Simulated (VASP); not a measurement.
## Si21H8F2: single point with PBEsol

System: Si21H8F2, a slab with vacuum.

```
CELL_PARAMETERS angstrom
7.67918 0.00000 0.00000
0.00000 7.67918 0.00000
0.00000 0.00000 20.25550
ATOMIC_POSITIONS crystal
H 0.40939 0.00000 0.04937
H 0.09061 0.00000 0.04937
H 0.90939 0.00000 0.04937
H 0.59061 0.00000 0.04937
H 0.40939 0.50000 0.04937
H 0.09061 0.50000 0.04937
H 0.90939 0.50000 0.04937
H 0.59061 0.50000 0.04937
Si 0.25000 0.00000 0.09210
Si 0.75000 0.00000 0.09210
Si 0.25000 0.50000 0.09210
Si 0.75000 0.50000 0.09210
Si 0.56087 0.18653 0.17418
Si 0.01732 0.25287 0.15408
Si 0.34743 0.77068 0.17084
Si 0.65012 0.75242 0.17664
Si 0.22259 0.58724 0.23467
Si 0.78973 0.77951 0.40209
Si 0.36508 0.70096 0.35969
Si 0.72941 0.41306 0.19543
Si 0.01533 0.16593 0.31982
Si 0.81761 0.08075 0.22575
Si 0.80105 0.90318 0.51169
Si 0.76375 0.43408 0.36390
Si 0.68186 0.65660 0.31094
Si 0.27204 0.30796 0.23650
Si 0.07173 0.78458 0.43145
Si 0.10573 0.77586 0.32092
Si 0.90699 0.61695 0.21928
F 0.72327 0.84168 0.57962
F 0.08228 0.12709 0.40722
```

| Quantity | Value |
| --- | --- |
| Program | VASP 6.6.1 |
| Task | single point |
| Functional | PBEsol |
| Potentials or basis | VASP PAW PBE potentials, release 64 (H, Si, F) |
| Cutoff | 520 eV |
| k mesh | 1 × 1 × 1 |
| Occupations | fermi-dirac, width 0.02 eV |
| Spin | no spin polarisation |

The largest force is 3.619 eV/Å.

Forces on the atoms (eV/Å):
```
H   -0.554 -0.092 -0.204
H    0.376 -0.496 -0.172
H   -0.338 -0.023 -0.059
H    0.609  0.096 -0.332
H   -0.578  0.125 -0.329
H    0.488  0.295 -0.047
H   -0.610  0.257 -0.141
H    0.602 -0.098 -0.197
Si   0.259  0.164  0.699
Si  -0.670 -0.680  2.205
Si   0.682 -0.041  0.497
Si  -0.526  0.627 -0.809
Si  -1.039  0.002  1.028
Si   0.191  0.022  0.581
Si   0.200  1.280 -2.851
Si   2.421  0.304 -0.665
Si  -2.218  0.435  2.149
Si  -0.561 -0.236  0.675
Si   0.998 -0.390 -0.391
Si  -0.957 -2.128  0.578
Si   1.202 -0.313  1.896
Si  -0.542  0.261 -0.932
Si   1.149  0.845 -1.824
Si   1.289 -1.430  0.874
Si  -2.102  1.536 -2.515
Si  -0.057 -2.537 -0.122
Si   0.754  0.063  1.472
Si  -0.937  0.636 -1.754
Si   1.683  2.043  1.539
F   -0.577 -0.893  1.307
F   -0.638  0.366 -2.155
```

Levels at points of the mesh, in eV from the Fermi level:
```tsv
k point	band 50	band 51	band 52	band 53	band 54	band 55	band 56	band 57
(0.00, 0.00, 0.00)	-0.57	-0.37	-0.22	-0.07	0.07	0.36	0.45	0.60
```

Run time: 9.6 min on 1 thread of Intel(R) Xeon(R) Processor (Emerald Rapids), with other jobs on the host, peak memory 0.98 GiB.

Caveat: the k points lie up to 0.82 Å⁻¹ apart, too coarse for converged energies, forces and pressures; there is no dipole correction, which matters where the two faces differ; the PAW data sets were made with another functional, which shifts forces and pressure a little.
